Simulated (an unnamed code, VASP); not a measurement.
# Rb2SnRh6 in VASP and in the unnamed code

Contents of POSCAR:

```
Rb2SnRh6
1.0
    0.0000000000      4.5088847700      4.5088847700
    4.5088847700      0.0000000000      4.5088847700
    4.5088847700      4.5088847700      0.0000000000
Rh Sn Rb
6 1 2
Direct
    0.7453500000      0.2546500000      0.2546500000
    0.2546500000      0.7453500000      0.2546500000
    0.2546500000      0.7453500000      0.7453500000
    0.7453500000      0.2546500000      0.7453500000
    0.2546500000      0.2546500000      0.7453500000
    0.7453500000      0.7453500000      0.2546500000
    0.5000000000      0.5000000000      0.5000000000
    0.2500000000      0.2500000000      0.2500000000
    0.7500000000      0.7500000000      0.7500000000
```

INCAR.step1

```
ALGO = Normal
EDIFF = 1E-4
ENCUT = 520
GGA = PE
ISMEAR = -1
LASPH = True
LCHARG = False
LREAL = False
LWAVE = True
NBANDS = 71
NELM = 80
PREC = Accurate
SIGMA = 0.1
```

The input INCAR.step2:

```
ALGO = Normal
EDIFF = 1E-6
ENCUT = 520
ISIF = 2
ISMEAR = -1
ISTART = 1
LASPH = True
LCHARG = True
LELF = True
LMIXTAU = True
LREAL = False
LVHAR = True
LWAVE = False
METAGGA = R2SCAN
NBANDS = 71
NELM = 80
PREC = Accurate
SIGMA = 0.1
```

File KPOINTS:

```
k-points
0
Gamma
  7 7 7
```

Input for the unnamed code:

```yaml
crystal:
  lattice:
    - [0.0, 4.50888477, 4.50888477]
    - [4.50888477, 0.0, 4.50888477]
    - [4.50888477, 4.50888477, 0.0]
  atoms:
    - { symbol: Rh, position: [0.74535, 0.25465, 0.25465] }
    - { symbol: Rh, position: [0.25465, 0.74535, 0.25465] }
    - { symbol: Rh, position: [0.25465, 0.74535, 0.74535] }
    - { symbol: Rh, position: [0.74535, 0.25465, 0.74535] }
    - { symbol: Rh, position: [0.25465, 0.25465, 0.74535] }
    - { symbol: Rh, position: [0.74535, 0.74535, 0.25465] }
    - { symbol: Sn, position: [0.5, 0.5, 0.5] }
    - { symbol: Rb, position: [0.25, 0.25, 0.25] }
    - { symbol: Rb, position: [0.75, 0.75, 0.75] }
  symmetry: { tolerance: 0.0003 }
kpoints:
  mp_grid: { grid: [7, 7, 7], shift: [0, 0, 0] }
  band_path:
    path:
      - [0.0, 0.0, 0.0]
      - [0.5, 0.0, 0.5]
      - [0.625, 0.25, 0.625]
      - [0.375, 0.375, 0.75]
      - [0.0, 0.0, 0.0]
      - [0.5, 0.5, 0.5]
      - [0.5, 0.25, 0.75]
      - [0.5, 0.0, 0.5]
    npoints: 10
magnetization:
  spin_polarized: false
scf:
  occupations: { method: fermi_dirac }
  lower_state_search: "off"
  max_iter: 200
hamiltonian:
  pseudopotentials: { kind: paw }
  xc: r2scan
basis:
  ecutwfc: 500
  fft_grid_basis: typed
output:
  forces: true
  stress: true
  eigenvalues: true
  bader: true
  populations: true
  elf: true
  write_potential: true
  volumetric_format: npy
  dos:
    e_range: [-12, 8]
    de: 0.05
    projected: { site_lists: { Rb: [Rb], Rh: [Rh], Sn: [Sn] } }
  write_density: true
checkpoint:
  read: saved_state
```

Alike in both runs: task single point; functional r2SCAN; k mesh 7 × 7 × 7; no spin polarisation.

|  | VASP | unnamed code |
| --- | --- | --- |
| version | VASP 6.6.1 | unnamed code |
| potentials or method | VASP PAW PBE potentials, release 64 (Rh_pv, Sn_d, Rb_sv) | PAW plane waves |
| plane-wave cutoff (eV) | 520 | 500 |
| occupations | fermi-dirac, width 0.1 eV | fermi-dirac |
| valence electrons in the cell | 122 | 134 |

The unnamed code gave:

- pressure (GPa): 18.8
- rms of the force components (eV/Å): 3.316

Problem. What did VASP give for the same quantities?

Solution. Pressure (GPa): 20.1; rms of the force components (eV/Å): 3.436.

VASP's potentials were made for PBE, not for r2SCAN. Atom by atom the forces differ by 0.120 eV/Å (rms over components). VASP's potentials hold 122 valence electrons a cell and the unnamed code's 134, so a difference there can come from the potentials and not from the codes.

Time and hardware:

- unnamed code: 98 s of wall time on 1 thread of an Intel Xeon 6975P-C (Granite Rapids), started by `dft run input.yaml --threads 1 --pin off --max-ram 2560MiB --backend cpu --events-out ev --progress --plain --runs-dir out`.

Each run was timed once on a host shared with other jobs, which can slow it. A run may also have computed things that aren't shown. The unnamed code was a development build.
